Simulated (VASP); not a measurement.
# MoS2 (P6_3/mmc) in VASP: a series of runs

The runs below take MoS2 through relaxation of cell and atoms, single point, relaxation of shape and atoms at fixed volume, with r2SCAN+D3(BJ).

Program: VASP 6.6.1. These are calculated values, not measurements. Logs are shortened: lines on timing, memory, paths and dates and some standing lists are left out, and cuts for length are marked.

## 1. The cell of the first run

Symmetry: P6_3/mmc, No. 194, hexagonal system. The conventional cell has a = 3.169 Å, b = 3.169 Å, c = 12.324 Å, α = 90.00°, β = 90.00°, γ = 120.00°. Within 3.2 Å of Mo (site symmetry -6m2) lie 6 S at 2.41 Å and 6 Mo at 3.17 Å. Within 3.2 Å of S (site symmetry 3m) lie 3 Mo at 2.41 Å and 7 S at 3.13 to 3.17 Å.

## 2. Relaxation of cell and atoms, r2SCAN+D3(BJ), target pressure 13.7 GPa, at which the enthalpy is minimised

Contents of POSCAR:

```
MoS2
1.0
    3.1690000000      0.0000000000      0.0000000000
   -1.5845000000      2.7444345046      0.0000000000
    0.0000000000      0.0000000000     12.3240000000
Mo S
2 4
Direct
    0.3333333333      0.6666666667      0.2500000000
    0.6666666667      0.3333333333      0.7500000000
    0.3333333333      0.6666666667      0.6230000000
    0.6666666667      0.3333333333      0.1230000000
    0.3333333333      0.6666666667      0.8770000000
    0.6666666667      0.3333333333      0.3770000000
```

Contents of INCAR.step1:

```
SYSTEM = MoS2
ALGO = Normal ; EDIFF = 1E-4
ENCUT = 600 ; GGA = PE
ISMEAR = 0 ; LASPH = .TRUE.
LCHARG = .FALSE. ; LREAL = .FALSE.
LWAVE = .TRUE. ; NELM = 80
PREC = Accurate ; SIGMA = 0.1
```

Contents of INCAR.step2:

```
SYSTEM = MoS2
ALGO = Normal ; EDIFF = 1E-6
EDIFFG = -0.05 ; ENCUT = 600
IBRION = 2 ; ISIF = 3
ISMEAR = 0 ; ISTART = 1
IVDW = 12 ; LASPH = .TRUE.
LCHARG = .FALSE. ; LMIXTAU = .TRUE.
LREAL = .FALSE. ; LWAVE = .FALSE.
METAGGA = R2SCAN ; NELM = 80
NSW = 80 ; PREC = Accurate
PSTRESS = 137.0 ; SIGMA = 0.1
VDW_A1 = 0.49484001 ; VDW_A2 = 5.73083694
VDW_S6 = 1.0 ; VDW_S8 = 0.78981345
```

Contents of KPOINTS:

```
k-points
0
G
  9 9 2
  0 0 0
```

Potentials or basis: VASP PAW PBE potentials, release 64 (Mo_sv, S).

Run with:

```
cat potpaw_PBE.64/Mo_sv/POTCAR potpaw_PBE.64/S/POTCAR > POTCAR
cp INCAR.step1 INCAR
mpirun -np 1 vasp_std > vasp.out
cp INCAR.step2 INCAR
mpirun -np 1 vasp_std > vasp.out
```

OUTCAR:

```text
SYSTEM = MoS2
   EDIFF = 1E-6
   EDIFFG = -0.05
   ENCUT = 600
   IBRION = 2
   ISIF = 3
   ISMEAR = 0
   ISTART = 1
   IVDW = 12
   LASPH = .TRUE.
   LREAL = .FALSE.
   METAGGA = R2SCAN
   NELM = 80
   NSW = 80
   PREC = Accurate
   PSTRESS = 137.0
 IVDW          = 12

 ion  position               nearest neighbor table
   1  0.333  0.667  0.250-   4 2.41   6 2.41   4 2.41   6 2.41   4 2.41   6 2.41
   2  0.667  0.333  0.750-   3 2.41   5 2.41   3 2.41   5 2.41   3 2.41   5 2.41
   3  0.333  0.667  0.623-   2 2.41   2 2.41   2 2.41
   4  0.667  0.333  0.123-   1 2.41   1 2.41   1 2.41
   5  0.333  0.667  0.877-   2 2.41   2 2.41   2 2.41
   6  0.667  0.333  0.377-   1 2.41   1 2.41   1 2.41

  LATTYP: Found a hexagonal cell.
 ALAT       =     3.1690000000
 C/A-ratio  =     3.8889239508

  Lattice vectors:

 A1 = (   3.1690000000,   0.0000000000,   0.0000000000)
 A2 = (  -1.5845000000,   2.7444345046,   0.0000000000)
 A3 = (   0.0000000000,   0.0000000000,  12.3240000000)

Analysis of symmetry for initial positions (statically):
=====================================================================
 Subroutine PRICEL returns:
 Original cell was already a primitive cell.

 Routine SETGRP: Setting up the symmetry group for a
 hexagonal supercell.

 Subroutine GETGRP returns: Found 24 space group operations
 (whereof 12 operations were pure point group operations)
 out of a pool of 24 trial point group operations.

The static configuration has the point symmetry D_3d.
 The point group associated with its full space group is D_6h.

Analysis of symmetry for dynamics (positions and initial velocities):
=====================================================================
 Subroutine PRICEL returns:
 Original cell was already a primitive cell.

 Routine SETGRP: Setting up the symmetry group for a
 hexagonal supercell.

 Subroutine GETGRP returns: Found 24 space group operations
 (whereof 12 operations were pure point group operations)
 out of a pool of 24 trial point group operations.

The dynamic configuration has the point symmetry D_3d.
 The point group associated with its full space group is D_6h.

 Subroutine INISYM returns: Found 24 space group operations
 (whereof 12 operations are pure point group operations),
 and found     1 'primitive' translations

----------------------------------------------------------------------------------------

                                     Primitive cell

  volume of cell :     107.1832

  direct lattice vectors                    reciprocal lattice vectors
     3.169000000  0.000000000  0.000000000     0.315556958  0.182186895  0.000000000
    -1.584500000  2.744434505  0.000000000     0.000000000  0.364373789  0.000000000
     0.000000000  0.000000000 12.324000000     0.000000000  0.000000000  0.081142486
[... 93 lines left out ...]
   EDIFFG = -.5E-01   stopping-criterion for IOM
   NSW    =     80    number of steps for IOM
   IBRION =      2    ionic relax: 0-MD 1-quasi-New 2-CG
   NFREE  =      1    steps in history (QN), initial steepest desc. (CG)
   ISIF   =      3    stress and relaxation
   ISYM   =      2    0-nonsym 1-usesym 2-fastsym
   POTIM  = 0.5000    time-step for ionic-motion
   TEBEG  =    0.0;   TEEND  =   0.0 temperature during run
   PSTRESS=  137.0 pullay stress
   NELECT =      52.0000    total number of electrons
   NUPDOWN=      -1.0000    fix difference up-down
   EMIN   =  10.00;   EMAX   =-10.00  energy-range for DOS
   EFERMI =   0.00;   METHOD = LEGACY
   ISMEAR =     0;   SIGMA  =   0.10  broadening in eV -4-tet -1-fermi 0-gaus
   EFERMI_NEDOS =   21; number of points for ismear=-14 and -15
   IALGO  =     38    algorithm
   IMIX   =      4    mixing-type and parameters
     AMIX     =   0.40;   BMIX     =  1.00
     AMIX_MAG =   1.60;   BMIX_MAG =  1.00
  volume/ion in A,a.u.               =      17.86       120.55
  Fermi-wavevector in a.u.,A,eV,Ry     =   1.286373  2.430893 22.514325  1.654756
  Thomas-Fermi vector in A             =   2.418452
   LORBIT       =      0    0 simple, 1 ext, 2 COOP (PROOUT), +10 PAW based schemes
   METAGGA = R2SCAN    functional components
   LHFCALC =     F    Hartree Fock is set to
   AEXX    =    0.0000 exact exchange contribution
   IVDW    =    12    specifies the selected vdW correction
   LEPSILON=     F    determine dielectric tensor
   LRPA    =     F    only Hartree local field effects (RPA)
 conjugate gradient relaxation of ions
 non-spin polarized calculation
 Gauss-broadening in eV      SIGMA  =   0.10
  energy-cutoff  :      600.00
  volume of cell :      107.18
 maximum number of plane-waves:      3614
 NGX is ok and might be reduce to    28

--------------------------------------- Ionic step        1  -------------------------------------------

 number of electron      52.0000000 magnetization

 Free energy of the ion-electron system (eV)
  ---------------------------------------------------
  ext. energy  EPLUGINS =         0.00000000
  ---------------------------------------------------
  free energy    TOTEN  =       -90.03999402 eV

  energy without entropy =      -90.03999402  energy(sigma->0) =      -90.03999402

------------------------ aborting loop because EDIFF is reached ----------------------------------------

 Edisp (eV)   -1.20406

 E8    (eV) :    -0.3754
[... 125 lines left out ...]
  energy  without entropy=      -90.9958412574  energy(sigma->0) =      -90.99584126

  enthalpy is  TOTEN    =       -82.4729807731 eV   P V=        8.5228604844

 E-fermi :   9.5470     XC(G=0): -12.3473

 val. band max:        9.1453060584   @ k =   0.0000   0.0000   0.0000
 cond. band min:      10.0465804739   @ k =   0.2222   0.1111   0.0000
 fundamental gap:      0.9012744155
 Fermi energy:         9.5469565498

 k-point     1 :       0.0000    0.0000    0.0000
  band No.  band energies     occupation
      1     -54.1586      2.00000
      2     -54.1586      2.00000
      3     -27.6968      2.00000
      4     -27.6965      2.00000
      5     -27.2603      2.00000
      6     -27.2603      2.00000
[... 805 lines left out ...]
     30      11.3963      0.00000
     31      12.5552      0.00000

[... ionic steps 4 to 9 ...]

--------------------------------------- Ionic step       10  -------------------------------------------

 number of electron      52.0000001 magnetization

------------------------ aborting loop because EDIFF is reached ----------------------------------------
[... 87 lines left out ...]
--------------------------------------- Ionic step       12  -------------------------------------------

 number of electron      52.0000001 magnetization

 Free energy of the ion-electron system (eV)
  ---------------------------------------------------
  ext. energy  EPLUGINS =         0.00000000
  ---------------------------------------------------
  free energy    TOTEN  =       -89.32729498 eV

  energy without entropy =      -89.32729300  energy(sigma->0) =      -89.32729399

 E-fermi :  10.0875     XC(G=0): -12.4835

 val. band max:        9.8438110532   @ k =   0.0000   0.0000   0.0000
 cond. band min:      10.3751337772   @ k =   0.2222   0.1111   0.0000
 fundamental gap:      0.5313227239
 Fermi energy:        10.0874748967

 k-point     1 :       0.0000    0.0000    0.0000
  band No.  band energies     occupation
      1     -53.9159      2.00000
      2     -53.9159      2.00000
      3     -27.4215      2.00000
      4     -27.4209      2.00000
      5     -27.0684      2.00000
      6     -27.0684      2.00000
[... 846 lines left out ...]
  energy  without entropy=      -90.7369978745  energy(sigma->0) =      -90.73699887

  enthalpy is  TOTEN    =       -82.8459576542 eV   P V=        7.8910422055

 reached required accuracy - stopping structural energy minimisation
```

OSZICAR.step1:

```text
N       E                     dE             d eps       ncg     rms          rms(c)
DAV:   1     0.502403785939E+03    0.50240E+03   -0.31876E+04  1624   0.179E+03
DAV:   2    -0.165609082516E+02   -0.51896E+03   -0.50782E+03  1843   0.426E+02
DAV:   3    -0.458584541006E+02   -0.29298E+02   -0.28918E+02  1929   0.866E+01
DAV:   4    -0.465508939370E+02   -0.69244E+00   -0.69025E+00  1807   0.130E+01
DAV:   5    -0.465714846834E+02   -0.20591E-01   -0.20582E-01  1954   0.209E+00    0.339E+01
DAV:   6    -0.443912755911E+02    0.21802E+01   -0.23642E+01  1676   0.255E+01    0.133E+01
DAV:   7    -0.439331554529E+02    0.45812E+00   -0.10083E+01  1680   0.160E+01    0.803E+00
DAV:   8    -0.436124111225E+02    0.32074E+00   -0.15575E+00  1943   0.686E+00    0.288E+00
DAV:   9    -0.436234594889E+02   -0.11048E-01   -0.14250E-01  2008   0.186E+00    0.132E+00
DAV:  10    -0.436153659351E+02    0.80936E-02   -0.66286E-02  1814   0.142E+00    0.345E-01
DAV:  11    -0.436153740686E+02   -0.81335E-05   -0.25978E-03  1855   0.297E-01    0.195E-01
DAV:  12    -0.436152772961E+02    0.96773E-04   -0.59165E-04  1700   0.125E-01
   1 F= -.43615277E+02 E0= -.43615277E+02  d E =-.254440E-10
```

Wall time 35 min (1 thread of Intel Xeon 6975P-C (Granite Rapids), shared host); peak memory 0.35 GiB.

Results:

| Quantity | Value |
| --- | --- |
| Free energy | -90.7370 eV |
| Relaxed volume | 15.38 Å³/atom |
| Relaxed cell | a = 3.074 Å, b = 3.074 Å, c = 11.276 Å, α = 90.00°, β = 90.00°, γ = 120.00° |
| Space group after relaxing (to 0.1 Å) | P6_3/mmc (No. 194) |
| Energy change on relaxing (the run minimises the enthalpy) | +84.5 meV/atom |
| Ionic steps | 12 |
| Pressure after relaxing | 13.7 GPa |
| Largest force after relaxing | 0.006 eV/Å |
| Band gap on the k mesh | 0.53 eV (least direct gap 1.97 eV) |
| Dispersion energy per atom | -0.235 eV |

Forces in eV/Å, atoms in the order of the input:
```
Mo   0.000  0.000  0.000
Mo   0.000  0.000  0.000
S    0.000  0.000 -0.006
S    0.000  0.000 -0.006
S    0.000  0.000  0.006
S    0.000  0.000  0.006
```

Stress tensor (GPa, compression positive):
```
13.76  0.00  0.00
 0.00 13.76  0.00
 0.00  0.00 13.66
```

The path:
```tsv
step	energy change (eV)	largest force (eV/Å)	pressure (GPa)	volume (Å³)
1	0.0000	0.2328	-1.03	107.18
2	3.8881	5.8718	65.57	83.67
3	0.2482	1.1505	12.29	99.67
4	0.2793	1.2318	13.12	99.29
5	0.3527	0.5852	13.50	96.25
6	0.5192	0.0596	14.14	93.78
7	0.5415	0.0492	14.39	92.09
8	0.5855	0.1098	14.65	91.44
9	0.4729	0.0796	12.69	92.70
10	0.4995	0.0870	13.17	92.38
11	0.5218	0.1516	14.59	92.13
12	0.5071	0.0064	13.72	92.28
```

Final structure:
```
CELL_PARAMETERS angstrom
3.07408 0.00000 0.00000
-1.53704 2.66223 0.00000
0.00000 0.00000 11.27620
ATOMIC_POSITIONS crystal
Mo 0.33333 0.66667 0.25000
Mo 0.66667 0.33333 0.75000
S 0.33333 0.66667 0.61176
S 0.66667 0.33333 0.11176
S 0.33333 0.66667 0.88824
S 0.66667 0.33333 0.38824
```

Levels at points of the mesh, in eV from the valence-band top:
```csv
k point,band 23,band 24,band 25,band 26,band 27,band 28,band 29,band 30
"(0.00, 0.00, 0.00)",-2.56,-1.91,-0.86,0.00,2.02,2.04,2.04,2.11
"(0.00, 0.00, 0.50)",-2.64,-2.64,-0.25,-0.25,2.00,2.00,2.00,2.00
```

Caveat: the cell is relaxed towards a set pressure, so the run minimises the enthalpy, not the energy; the PAW data sets were made with another functional, which shifts forces and pressure a little.

## 3. Single point, r2SCAN+D3(BJ)

This run uses another cell than the first one, of 15.86 Å³/atom.

Contents of POSCAR:

```
MoS2
1.0
    3.0984384963      0.0000000000      0.0000000000
   -1.5492192482      2.6833264499      0.0000000000
    0.0000000000      0.0000000000     11.4455503450
Mo S
2 4
Direct
    0.3333333333      0.6666666667      0.2500000000
    0.6666666667      0.3333333333      0.7500000000
    0.3333333333      0.6666666667      0.6139093144
    0.6666666667      0.3333333333      0.1139093144
    0.3333333333      0.6666666667      0.8860906856
    0.6666666667      0.3333333333      0.3860906856
```

Contents of INCAR.step1:

```
SYSTEM = MoS2
PREC = Accurate ; ENCUT = 520
ISMEAR = 0 ; SIGMA = 0.02
LREAL = .False. ; LASPH = .True.
NELM = 80 ; NBANDS = 35
GGA = PE ; ALGO = Normal
EDIFF = 1E-4 ; LWAVE = .True.
LCHARG = .False.
```

Contents of INCAR.step2:

```
SYSTEM = MoS2
PREC = Accurate ; ENCUT = 520
EDIFF = 1E-6 ; ISMEAR = 0
SIGMA = 0.02 ; LREAL = .False.
LASPH = .True. ; NELM = 80
ALGO = Normal ; ISIF = 2
LWAVE = .False. ; LCHARG = .False.
METAGGA = R2SCAN ; LMIXTAU = .True.
IVDW = 12 ; VDW_S6 = 1.0
VDW_S8 = 0.78981345 ; VDW_A1 = 0.49484001
VDW_A2 = 5.73083694 ; NBANDS = 35
ISTART = 1
```

Contents of KPOINTS:

```
Automatic mesh
0
Gamma
  15 15 4
  0 0 0
```

Potentials or basis: VASP PAW PBE potentials, release 64 (Mo_sv, S).

Run with:

```
cat potpaw_PBE.64/Mo_sv/POTCAR potpaw_PBE.64/S/POTCAR > POTCAR
cp INCAR.step1 INCAR
mpirun -np 1 vasp_std > vasp.out
cp INCAR.step2 INCAR
mpirun -np 1 vasp_std > vasp.out
```

Wall time 11 min (1 thread of Intel Xeon Platinum 8488C (Sapphire Rapids), shared host); peak memory 0.37 GiB.

It converged, with:

```
Free energy                : -90.9452 eV
Pressure                   : 9.7 GPa
Band gap on the k mesh     : 0.58 eV (least direct gap 1.93 eV)
Dispersion energy per atom : -0.228 eV
```

Stress tensor (GPa, compression positive):
```
9.71 0.00 0.00
0.00 9.71 0.00
0.00 0.00 9.62
```

Levels at points of the mesh, in eV from the valence-band top:
```tsv
k point	band 24	band 25	band 26	band 27	band 28	band 29
(0.00, 0.00, 0.00)	-1.74	-0.95	0.00	2.06	2.06	2.10
(0.00, 0.00, 0.50)	-2.59	-0.26	-0.26	2.05	2.05	2.05
```

Caveat: the cell stands under pressure; the PAW data sets were made with another functional, which shifts forces and pressure a little. r2SCAN opens gaps a little over a GGA but as a rule still falls short of measured ones.

(Continued in part 2 of 3.)
